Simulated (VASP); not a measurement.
# Ba4Er (P6/mmm) in VASP: single point with PBE

Aim: the single point of Ba4Er with PBE.

Everything below comes from runs of VASP 6.6.1. Logs are shortened: lines on timing, memory, paths and dates and some standing lists are left out, and cuts for length are marked.

**1. The cell of the first run**

It takes space group P6/mmm (No. 191, hexagonal). The conventional cell has a = 6.742 Å, b = 6.742 Å, c = 11.849 Å, α = 90.00°, β = 90.00°, γ = 120.00°. Within 5.0 Å of Ba (site symmetry 6mm) lie 1 Er at 3.78 Å and 7 Ba at 4.30 to 4.45 Å. Ba (site symmetry -6m2) has 9 Ba at 3.89 to 4.45 Å within 5.1 Å. Within 5.0 Å of Er (site symmetry 6/mmm) lie 2 Ba at 3.78 Å.

The cell was generated, and may not be a known phase.

**2. Single point, PBE**

Input file INCAR:

```
SYSTEM = Ba4Er
PREC     = Accurate       ! precision mode
ENCUT    = 500            ! plane-wave cutoff, eV
EDIFF    = 1E-6           ! SCF threshold, eV
ISMEAR   = 0              ! smearing method
SIGMA    = 0.2            ! smearing width, eV
LREAL    = .False.        ! projectors in reciprocal space
LASPH    = .True.         ! aspherical terms in the spheres
NELM     = 200            ! most SCF steps
ALGO     = Normal         ! electronic algorithm
ISIF     = 2              ! what is computed and relaxed
LWAVE    = .False.        ! write WAVECAR
LCHARG   = .True.         ! write CHGCAR
GGA      = PE             ! functional
LELF     = .True.         ! ELF
LVHAR    = .True.       
NBANDS   = 32             ! bands
GGA_COMPAT= .False.      
LMAXMIX  = 6              ! l up to which the mixer works
```

Input file KPOINTS:

```
Automatic mesh
0
Gamma
  4 4 2
  0 0 0
```

Input file POSCAR:

```
Ba4Er
1.0
    6.7415246914      0.0000000000      0.0000000000
   -3.3707623457      5.8383316430      0.0000000000
    0.0000000000      0.0000000000     11.8489056912
Ba Er
4 1
Direct
    0.0000000000      0.0000000000      0.8187080305
    0.0000000000      0.0000000000      0.1812919695
    0.3333333333      0.6666666667      0.0000000000
    0.6666666667      0.3333333333      0.0000000000
    0.0000000000      0.0000000000      0.5000000000
```

Potentials or basis: VASP PAW PBE potentials, release 64 (Ba_sv, Er_3), 4f in core.

On the command line:

```bash
$ cat potpaw_PBE.64/Ba_sv/POTCAR potpaw_PBE.64/Er_3/POTCAR > POTCAR
$ mpirun -np 1 vasp_std > vasp.out
```

OUTCAR:

```text
SYSTEM = Ba4Er
   PREC = Accurate
   ENCUT = 500
   EDIFF = 1E-6
   ISMEAR = 0
   LREAL = .False.
   LASPH = .True.
   NELM = 200
   ISIF = 2
   GGA = PE

 ion  position               nearest neighbor table
   1  0.000  0.000  0.819-   5 3.78   2 4.30   4 4.45   3 4.45   4 4.45   3 4.45   4 4.45   3 4.45

   2  0.000  0.000  0.181-   5 3.78   1 4.30   4 4.45   3 4.45   4 4.45   3 4.45   4 4.45   3 4.45

   3  0.333  0.667  0.000-   4 3.89   4 3.89   4 3.89   1 4.45   2 4.45   2 4.45   1 4.45   2 4.45
                             1 4.45
   4  0.667  0.333  0.000-   3 3.89   3 3.89   3 3.89   1 4.45   2 4.45   1 4.45   2 4.45   1 4.45
                             2 4.45
   5  0.000  0.000  0.500-   1 3.78   2 3.78

  LATTYP: Found a hexagonal cell.
 ALAT       =     6.7415246914
 C/A-ratio  =     1.7576002809

  Lattice vectors:

 A1 = (   6.7415246914,   0.0000000000,   0.0000000000)
 A2 = (  -3.3707623457,   5.8383316430,   0.0000000000)
 A3 = (   0.0000000000,   0.0000000000,  11.8489056912)

Analysis of symmetry for initial positions (statically):
=====================================================================
 Subroutine PRICEL returns:
 Original cell was already a primitive cell.

 Routine SETGRP: Setting up the symmetry group for a
 hexagonal supercell.

 Subroutine GETGRP returns: Found 24 space group operations
 (whereof 24 operations were pure point group operations)
 out of a pool of 24 trial point group operations.

The static configuration has the point symmetry D_6h.

Analysis of symmetry for dynamics (positions and initial velocities):
=====================================================================
 Subroutine PRICEL returns:
 Original cell was already a primitive cell.

 Routine SETGRP: Setting up the symmetry group for a
 hexagonal supercell.

 Subroutine GETGRP returns: Found 24 space group operations
 (whereof 24 operations were pure point group operations)
 out of a pool of 24 trial point group operations.

The dynamic configuration has the point symmetry D_6h.

 Subroutine INISYM returns: Found 24 space group operations
 (whereof 24 operations are pure point group operations),
 and found     1 'primitive' translations

----------------------------------------------------------------------------------------

                                     Primitive cell

[... 78 lines left out ...]
   NELM   =    200;   NELMIN=  2; NELMDL= -5     # of ELM steps
   EDIFF  = 0.1E-05   stopping-criterion for ELM
   LREAL  =      F    real-space projection
   EDIFFG = 0.1E-04   stopping-criterion for IOM
   NSW    =      0    number of steps for IOM
   IBRION =     -1    ionic relax: 0-MD 1-quasi-New 2-CG
   NFREE  =      0    steps in history (QN), initial steepest desc. (CG)
   ISIF   =      2    stress and relaxation
   ISYM   =      2    0-nonsym 1-usesym 2-fastsym
   POTIM  = 0.5000    time-step for ionic-motion
   TEBEG  =    0.0;   TEEND  =   0.0 temperature during run
   PSTRESS=    0.0 pullay stress
   NELECT =      49.0000    total number of electrons
   NUPDOWN=      -1.0000    fix difference up-down
   EMIN   =  10.00;   EMAX   =-10.00  energy-range for DOS
   EFERMI =   0.00;   METHOD = LEGACY
   ISMEAR =     0;   SIGMA  =   0.20  broadening in eV -4-tet -1-fermi 0-gaus
   EFERMI_NEDOS =   21; number of points for ismear=-14 and -15
   IALGO  =     38    algorithm
   IMIX   =      4    mixing-type and parameters
     AMIX     =   0.40;   BMIX     =  1.00
     AMIX_MAG =   1.60;   BMIX_MAG =  1.00
  volume/ion in A,a.u.               =      93.27       629.44
  Fermi-wavevector in a.u.,A,eV,Ry     =   0.772500  1.459813  8.119361  0.596756
  Thomas-Fermi vector in A             =   1.874145
   LORBIT       =      0    0 simple, 1 ext, 2 COOP (PROOUT), +10 PAW based schemes
   GGA     = PE    functional components
   LHFCALC =     F    Hartree Fock is set to
   AEXX    =    0.0000 exact exchange contribution
   IVDW    =     0    specifies the selected vdW correction
   LEPSILON=     F    determine dielectric tensor
   LRPA    =     F    only Hartree local field effects (RPA)
 non-spin polarized calculation
 Gauss-broadening in eV      SIGMA  =   0.20
  energy-cutoff  :      500.00
  volume of cell :      466.36
 maximum number of plane-waves:     11875
 NGX is ok and might be reduce to    50

 number of electron      49.0000000 magnetization

 Free energy of the ion-electron system (eV)
  ---------------------------------------------------
  ext. energy  EPLUGINS =         0.00000000
  ---------------------------------------------------
  free energy    TOTEN  =        -6.90116481 eV

  energy without entropy =       -6.56963582  energy(sigma->0) =       -6.73540032

 E-fermi :   0.1213     XC(G=0):  -5.8909

 val. band max:        0.1173303939   @ k =   0.5000   0.0000   0.0000
 cond. band min:       0.1267248263   @ k =   0.2500   0.2500   0.0000
 fundamental gap:      0.0093944325
 Fermi energy:         0.1213381009

 k-point     1 :       0.0000    0.0000    0.0000
  band No.  band energies     occupation
      1     -28.8799      2.00000
      2     -28.8641      2.00000
      3     -28.8006      2.00000
      4     -28.7021      2.00000
      5     -27.0933      2.00000
      6     -27.0933      2.00000
[... 269 lines left out ...]
     31       0.8690      0.00000
     32       0.9050      0.00000

------------------------ aborting loop because EDIFF is reached ----------------------------------------

  FORCE on cell =-STRESS in cart. coord.  units (eV):
  Direction    XX          YY          ZZ          XY          YZ          ZX
  --------------------------------------------------------------------------------------
  -------------------------------------------------------------------------------------
  Total        0.7594232      0.7594232      0.0297025      0.0000000      0.0000000      0.0000000
  in kB        2.6089713      2.6089713      0.1020420      0.0000000      0.0000000      0.0000000
  external PRESSURE =       1.7733282 kB  Pullay stress =       0.0000000 kB

 VOLUME and BASIS-vectors are now :
 -----------------------------------------------------------------------------
  energy-cutoff  :      500.00
  volume of cell :      466.36
      direct lattice vectors                 reciprocal lattice vectors
     6.741524691  0.000000000  0.000000000     0.148334397  0.085640904  0.000000000
    -3.370762346  5.838331643  0.000000000     0.000000000  0.171281808  0.000000000
     0.000000000  0.000000000 11.848905691     0.000000000  0.000000000  0.084395979

 POSITION                                       TOTAL-FORCE (eV/Angst)
 -----------------------------------------------------------------------------------
      0.00000      0.00000      9.70079        -0.000000      0.000000      0.012249
      0.00000      0.00000      2.14811        -0.000000     -0.000000     -0.012249
     -0.00000      3.89222      0.00000        -0.000000     -0.000000      0.000000
      3.37076      1.94611      0.00000         0.000000     -0.000000     -0.000000
      0.00000      0.00000      5.92445        -0.000000     -0.000000      0.000000
 -----------------------------------------------------------------------------------
    total drift:                                0.000000      0.000000     -0.000000

  FREE ENERGIE OF THE ION-ELECTRON SYSTEM (eV)
  ---------------------------------------------------
  free  energy   TOTEN  =        -6.9011648137 eV

  energy  without entropy=       -6.5696358238  energy(sigma->0) =       -6.73540032
```

OSZICAR:

```text
N       E                     dE             d eps       ncg     rms          rms(c)
DAV:   1     0.443020471314E+03    0.44302E+03   -0.17745E+04   680   0.114E+03
DAV:   2     0.374039306410E+02   -0.40562E+03   -0.39743E+03  1016   0.327E+02
DAV:   3    -0.691794278082E+01   -0.44322E+02   -0.43271E+02   840   0.991E+01
DAV:   4    -0.993774997880E+01   -0.30198E+01   -0.29166E+01   880   0.167E+01
DAV:   5    -0.102341802286E+02   -0.29643E+00   -0.29203E+00   800   0.476E+00    0.601E+00
DAV:   6    -0.710001673939E+01    0.31342E+01   -0.10601E+01   776   0.726E+00    0.473E+00
DAV:   7    -0.723724115920E+01   -0.13722E+00   -0.56597E+00   872   0.605E+00    0.288E+00
DAV:   8    -0.697632064147E+01    0.26092E+00   -0.24859E+00   808   0.279E+00    0.211E+00
DAV:   9    -0.693256752503E+01    0.43753E-01   -0.97092E-01   824   0.251E+00    0.897E-01
DAV:  10    -0.690126633030E+01    0.31301E-01   -0.10523E-01   800   0.810E-01    0.204E-01
DAV:  11    -0.690032755124E+01    0.93878E-03   -0.13822E-02   848   0.345E-01    0.174E-01
DAV:  12    -0.690089550958E+01   -0.56796E-03   -0.27405E-03   768   0.120E-01    0.601E-02
DAV:  13    -0.690105439570E+01   -0.15889E-03   -0.44943E-04   816   0.609E-02    0.303E-02
DAV:  14    -0.690115242248E+01   -0.98027E-04   -0.21552E-04   768   0.362E-02    0.196E-02
DAV:  15    -0.690116125376E+01   -0.88313E-05   -0.76839E-05   704   0.252E-02    0.149E-02
DAV:  16    -0.690116345540E+01   -0.22016E-05   -0.19703E-05   600   0.126E-02    0.470E-03
DAV:  17    -0.690116478268E+01   -0.13273E-05   -0.63950E-06   568   0.876E-03    0.272E-03
DAV:  18    -0.690116481370E+01   -0.31020E-07   -0.24755E-06   504   0.672E-03
   1 F= -.69011648E+01 E0= -.67354003E+01  d E =-.331529E+00
```

Run time: 1.9 min. Hardware: 1 thread of AMD EPYC 9R45 (Zen 5), shared host; peak memory 0.5 GiB.

Results:

- Free energy: -6.9012 eV
- Pressure: 0.2 GPa
- Largest force: 0.012 eV/Å
- Band gap on the k mesh: zero (an odd number of electrons rules out a gap without spin polarisation)

Forces in eV/Å, atoms in the order of the input:
```
Ba   0.000  0.000  0.012
Ba   0.000  0.000 -0.012
Ba   0.000  0.000  0.000
Ba   0.000  0.000  0.000
Er   0.000  0.000  0.000
```

Caveat: spin-orbit coupling is left out, which moves the levels of the heavy elements; the 4f electrons are frozen in the core, so they carry no moment and show no levels.
